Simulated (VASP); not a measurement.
# B2RuN3 (P4/mmm) in VASP: single point with PBE

Aim: the single point of B2RuN3 with PBE.

Program: VASP 6.6.1. These are calculated values, not measurements. Logs are shortened: lines on timing, memory, paths and dates and some standing lists are left out, and cuts for length are marked.

### 1 The cell of the first run

The structure is tetragonal, space group P4/mmm (No. 123). The conventional cell has a = 4.147 Å, b = 4.147 Å, c = 2.882 Å, α = 90.00°, β = 90.00°, γ = 90.00°. Within 1.9 Å of B (site symmetry mmm) lie 2 N at 1.44 Å. Ru (site symmetry 4/mmm) has 4 N at 2.07 Å and 8 B at 2.52 Å within 2.7 Å. N (site symmetry mmm) has 2 B at 1.44 Å within 1.9 Å. N (site symmetry 4/mmm) has 4 B at 2.07 Å and 8 N at 2.52 Å within 2.7 Å.

The cell was generated, and may not be a known phase.

### 2 Single point, PBE, collinear spin, ferromagnetic start

File INCAR:

```
PREC = Accurate
ENCUT = 600
EDIFF = 1E-6
ISMEAR = 0
SIGMA = 0.15
LREAL = F
LASPH = T
NELM = 200
ALGO = Normal
ISIF = 2
LWAVE = F
LCHARG = F
ISPIN = 2
MAGMOM = 0 0 1 0 0 0
LORBIT = 11
LMAXMIX = 4
GGA = PE
NBANDS = 30
GGA_COMPAT = F
```

File KPOINTS:

```
regular mesh
0
Gamma
  3 3 3
```

File POSCAR:

```
B2RuN3
1.0
    4.1468000825      0.0000000000      0.0000000000
    0.0000000000      4.1468000825      0.0000000000
    0.0000000000      0.0000000000      2.8816854966
B Ru N
2 1 3
Direct
    0.0000000000      0.5000000000      0.0000000000
    0.5000000000      0.0000000000      0.0000000000
    0.5000000000      0.5000000000      0.5000000000
    0.0000000000      0.5000000000      0.5000000000
    0.5000000000      0.0000000000      0.5000000000
    0.0000000000      0.0000000000      0.0000000000
```

Potentials or basis: VASP PAW PBE potentials, release 64 (B, Ru_pv, N).

Command:

```
$ cat potpaw_PBE.64/B/POTCAR potpaw_PBE.64/Ru_pv/POTCAR potpaw_PBE.64/N/POTCAR > POTCAR
$ mpirun -np 1 vasp_std > vasp.out
```

OUTCAR:

```text
PREC = Accurate
   ENCUT = 600
   EDIFF = 1E-6
   ISMEAR = 0
   LREAL = F
   LASPH = T
   NELM = 200
   ISIF = 2
   ISPIN = 2
   LORBIT = 11
   GGA = PE

 ion  position               nearest neighbor table
   1  0.000  0.500  0.000-   4 1.44   4 1.44   3 2.52   3 2.52   3 2.52   3 2.52
   2  0.500  0.000  0.000-   5 1.44   5 1.44   3 2.52   3 2.52   3 2.52   3 2.52
   3  0.500  0.500  0.500-   4 2.07   5 2.07   5 2.07   4 2.07   1 2.52   2 2.52   2 2.52   1 2.52
                             2 2.52   1 2.52   2 2.52   1 2.52
   4  0.000  0.500  0.500-   1 1.44   1 1.44   3 2.07   3 2.07
   5  0.500  0.000  0.500-   2 1.44   2 1.44   3 2.07   3 2.07
   6  0.000  0.000  0.000-

  LATTYP: Found a simple tetragonal cell.
 ALAT       =     4.1468000825
 C/A-ratio  =     0.6949178738

  Lattice vectors:

 A1 = (   4.1468000825,   0.0000000000,   0.0000000000)
 A2 = (   0.0000000000,   4.1468000825,   0.0000000000)
 A3 = (   0.0000000000,   0.0000000000,   2.8816854966)

Analysis of symmetry for initial positions (statically):
=====================================================================
 Subroutine PRICEL returns:
 Original cell was already a primitive cell.

 Routine SETGRP: Setting up the symmetry group for a
 simple tetragonal supercell.

 Subroutine GETGRP returns: Found 16 space group operations
 (whereof 16 operations were pure point group operations)
 out of a pool of 16 trial point group operations.

The static configuration has the point symmetry D_4h.

Analysis of symmetry for dynamics (positions and initial velocities):
=====================================================================
 Subroutine PRICEL returns:
 Original cell was already a primitive cell.

 Routine SETGRP: Setting up the symmetry group for a
 simple tetragonal supercell.

 Subroutine GETGRP returns: Found 16 space group operations
 (whereof 16 operations were pure point group operations)
 out of a pool of 16 trial point group operations.

The dynamic configuration has the point symmetry D_4h.

Analysis of structural, dynamic, and magnetic symmetry:
=====================================================================
 Subroutine PRICEL returns:
 Original cell was already a primitive cell.

 Routine SETGRP: Setting up the symmetry group for a
 simple tetragonal supercell.

 Subroutine GETGRP returns: Found 16 space group operations
 (whereof 16 operations were pure point group operations)
 out of a pool of 16 trial point group operations.

The overall configuration has the point symmetry D_4h.

 Subroutine INISYM returns: Found 16 space group operations
 (whereof 16 operations are pure point group operations),
 and found     1 'primitive' translations

----------------------------------------------------------------------------------------

                                     Primitive cell

  volume of cell :      49.5533

  direct lattice vectors                    reciprocal lattice vectors
     4.146800083  0.000000000  0.000000000     0.241149797  0.000000000  0.000000000
     0.000000000  4.146800083  0.000000000     0.000000000  0.241149797  0.000000000
     0.000000000  0.000000000  2.881685497     0.000000000  0.000000000  0.347019132

  length of vectors
     4.146800083  4.146800083  2.881685497     0.241149797  0.241149797  0.347019132

  position of ions in fractional coordinates (direct lattice)
     0.000000000  0.500000000  0.000000000
     0.500000000  0.000000000  0.000000000
     0.500000000  0.500000000  0.500000000
     0.000000000  0.500000000  0.500000000
     0.500000000  0.000000000  0.500000000
     0.000000000  0.000000000  0.000000000

  ion indices of the primitive-cell ions
   primitive index   ion index
                 1           1
                 2           2
                 3           3
                 4           4
                 5           5
                 6           6

----------------------------------------------------------------------------------------

 KPOINTS: regular mesh

Automatic generation of k-mesh.
 Grid dimensions read from file:
 generate k-points for:    3    3    3

[... 24 lines left out ...]
  0.333333  0.000000  0.333333      8.000000
  0.333333  0.333333  0.333333      8.000000
   k-points           NKPTS =      6   k-points in BZ     NKDIM =      6   number of bands    NBANDS=     30
   number of dos      NEDOS =    301   number of ions     NIONS =      6
   total plane-waves  NPLWV =  31104
   dimension x,y,z NGX =    36 NGY =   36 NGZ =   24
   dimension x,y,z NGXF=    72 NGYF=   72 NGZF=   48
   ions per type =               2   1   3
   NGX,Y,Z   is equivalent  to a cutoff of  14.43, 14.43, 13.85 a.u.
   NGXF,Y,Z  is equivalent  to a cutoff of  28.86, 28.86, 27.69 a.u.
 SYSTEM =  unknown system
   PREC   = accura    normal or accurate (medium, high low for compatibility)
   ISTART =      0    job   : 0-new  1-cont  2-samecut
   ICHARG =      2    charge: 1-file 2-atom 10-const
   ISPIN  =      2    spin polarized calculation?
   LNONCOLLINEAR =      F non collinear calculations
   LSORBIT =      F    spin-orbit coupling
   LASPH  =      T    aspherical Exc in radial PAW
   ENCUT  =  600.0 eV  44.10 Ry    6.64 a.u.   8.28  8.28  5.76*2*pi/ulx,y,z
   NELM   =    200;   NELMIN=  2; NELMDL= -5     # of ELM steps
   EDIFF  = 0.1E-05   stopping-criterion for ELM
   LREAL  =      F    real-space projection
   EDIFFG = 0.1E-04   stopping-criterion for IOM
   NSW    =      0    number of steps for IOM
   IBRION =     -1    ionic relax: 0-MD 1-quasi-New 2-CG
   NFREE  =      0    steps in history (QN), initial steepest desc. (CG)
   ISIF   =      2    stress and relaxation
   ISYM   =      2    0-nonsym 1-usesym 2-fastsym
   POTIM  = 0.5000    time-step for ionic-motion
   TEBEG  =    0.0;   TEEND  =   0.0 temperature during run
   PSTRESS=    0.0 pullay stress
   NELECT =      35.0000    total number of electrons
   NUPDOWN=      -1.0000    fix difference up-down
   EMIN   =  10.00;   EMAX   =-10.00  energy-range for DOS
   EFERMI =   0.00;   METHOD = LEGACY
   ISMEAR =     0;   SIGMA  =   0.15  broadening in eV -4-tet -1-fermi 0-gaus
   EFERMI_NEDOS =   21; number of points for ismear=-14 and -15
   IALGO  =     38    algorithm
   IMIX   =      4    mixing-type and parameters
     AMIX     =   0.40;   BMIX     =  1.00
     AMIX_MAG =   1.60;   BMIX_MAG =  1.00
  volume/ion in A,a.u.               =       8.26        55.73
  Fermi-wavevector in a.u.,A,eV,Ry     =   1.457941  2.755109 28.920430  2.125592
  Thomas-Fermi vector in A             =   2.574684
   LORBIT       =     11    0 simple, 1 ext, 2 COOP (PROOUT), +10 PAW based schemes
   GGA     = PE    functional components
   LHFCALC =     F    Hartree Fock is set to
   AEXX    =    0.0000 exact exchange contribution
   IVDW    =     0    specifies the selected vdW correction
   LEPSILON=     F    determine dielectric tensor
   LRPA    =     F    only Hartree local field effects (RPA)
 spin polarized calculation
 Gauss-broadening in eV      SIGMA  =   0.15
  energy-cutoff  :      600.00
  volume of cell :       49.55
 maximum number of plane-waves:      1660
 NGX is ok and might be reduce to    36

 number of electron      35.0000005 magnetization       0.0018822

 Free energy of the ion-electron system (eV)
  ---------------------------------------------------
  ext. energy  EPLUGINS =         0.00000000
  ---------------------------------------------------
  free energy    TOTEN  =       -42.11624361 eV

  energy without entropy =      -42.05770103  energy(sigma->0) =      -42.08697232

 E-fermi :   8.0543     XC(G=0): -12.6000

 val. band max:        8.0493621082   @ k =   0.0000   0.0000   0.3333
 cond. band min:       8.1129042777   @ k =   0.3333   0.0000   0.3333
 fundamental gap:      0.0635421695
 Fermi energy:         8.0542942651

 spin component 1

 k-point     1 :       0.0000    0.0000    0.0000
  band No.  band energies     occupation
      1     -35.0295      1.00000
      2     -35.0295      1.00000
      3     -34.0605      1.00000
      4     -11.1761      1.00000
      5      -9.6033      1.00000
      6      -4.1991      1.00000
[... 181 lines left out ...]
     28      19.3226      0.00000
     29      20.6535      0.00000
 Fermi energy:         8.0542942651

 spin component 2

 k-point     1 :       0.0000    0.0000    0.0000
  band No.  band energies     occupation
      1     -35.0280      1.00000
      2     -35.0280      1.00000
      3     -34.0589      1.00000
      4     -11.1760      1.00000
      5      -9.6031      1.00000
      6      -4.1994      1.00000
[... 181 lines left out ...]
     28      19.3248      0.00000
     29      20.6537      0.00000
 [bands above 29 left out]

------------------------ aborting loop because EDIFF is reached ----------------------------------------

  FORCE on cell =-STRESS in cart. coord.  units (eV):
  Direction    XX          YY          ZZ          XY          YZ          ZX
  --------------------------------------------------------------------------------------
  -------------------------------------------------------------------------------------
  Total       -0.0479149     -0.0479149     -0.3217334      0.0000000      0.0000000     -0.0000000
  in kB       -1.5492024     -1.5492024    -10.4024095      0.0000000      0.0000000     -0.0000000
  external PRESSURE =      -4.5002714 kB  Pullay stress =       0.0000000 kB

 VOLUME and BASIS-vectors are now :
 -----------------------------------------------------------------------------
  energy-cutoff  :      600.00
  volume of cell :       49.55
      direct lattice vectors                 reciprocal lattice vectors
     4.146800083  0.000000000  0.000000000     0.241149797  0.000000000  0.000000000
     0.000000000  4.146800083  0.000000000     0.000000000  0.241149797  0.000000000
     0.000000000  0.000000000  2.881685497     0.000000000  0.000000000  0.347019132

 POSITION                                       TOTAL-FORCE (eV/Angst)
 -----------------------------------------------------------------------------------
      0.00000      2.07340      0.00000         0.000000      0.000000      0.000000
      2.07340      0.00000      0.00000         0.000000      0.000000      0.000000
      2.07340      2.07340      1.44084         0.000000      0.000000      0.000000
      0.00000      2.07340      1.44084         0.000000      0.000000      0.000000
      2.07340      0.00000      1.44084         0.000000      0.000000      0.000000
      0.00000      0.00000      0.00000         0.000000      0.000000      0.000000
 -----------------------------------------------------------------------------------
    total drift:                                0.000000      0.000000      0.000000

  FREE ENERGIE OF THE ION-ELECTRON SYSTEM (eV)
  ---------------------------------------------------
  free  energy   TOTEN  =       -42.1162436118 eV

  energy  without entropy=      -42.0577010311  energy(sigma->0) =      -42.08697232

 total charge

# of ion       s       p       d       tot
------------------------------------------
    1        0.643   1.212   0.000   1.855
    2        0.643   1.212   0.000   1.855
    3        0.297   6.287   6.111  12.695
    4        1.242   2.622   0.000   3.864
    5        1.242   2.622   0.000   3.864
    6        1.333   2.107   0.000   3.440
--------------------------------------------------
tot          5.400  16.062   6.111  27.573

 magnetization (x)

# of ion       s       p       d       tot
------------------------------------------
    1        0.000  -0.000   0.000  -0.000
    2        0.000  -0.000   0.000  -0.000
    3        0.000   0.000   0.003   0.003
    4        0.000   0.000   0.000   0.000
    5        0.000   0.000   0.000   0.000
    6       -0.000  -0.000   0.000  -0.000
--------------------------------------------------
tot          0.000   0.000   0.003   0.003
```

Wall time 32 s (1 thread of Intel Xeon 8481C, shared host); peak memory 0.2 GiB.

Results:

```
Free energy                                           : -42.1162 eV
Pressure                                              : -0.5 GPa
Net moment                                            : 0.00 μB per cell
Valence electrons inside the program's atomic spheres : B 1.85; Ru 12.70; N 3.86, 3.44 (each value once)
```

Caveat: the k points lie up to 0.73 Å⁻¹ apart.
